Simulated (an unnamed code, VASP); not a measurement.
RuSe in VASP and in the unnamed code

```xyz
2
Lattice="3.2059 0.0934 0.0085 0.0934 3.1613 0.0589 0.0085 0.0589 2.9845" Properties=species:S:1:pos:R:3 pbc="T T T"
Ru    2.5394    1.8687    2.6527
Se    4.3736    3.8156    4.4444
```

Alike in both runs: task single point; functional PBE; k mesh 3 × 3 × 3; no spin polarisation.

```csv
,VASP,unnamed code
version,VASP 6.6.1,unnamed-code development build
potentials or method,"VASP PAW PBE potentials, release 64 (Ru_pv, Se), cutoff 500 eV","all-electron full-potential LAPW, scalar-relativistic"
occupations,"fermi-dirac, width 0.15 eV",fermi-dirac
```

|  | VASP | unnamed code | unnamed code less VASP |
| --- | --- | --- | --- |
| pressure (GPa) | 11.9 | 11.7 | -0.24 |
| traceless stress, the component that is largest in VASP (GPa) | 5.35 | 5.36 | +0.013 |
| rms of the force components (eV/Å) | 0.477 | 0.467 | -0.0098 |

Atom by atom the forces differ by 0.011 eV/Å (rms over components). The unnamed code ran all-electron here, and VASP with PAW potentials.

The k mesh is coarse, so the values compare programs but aren't converged.
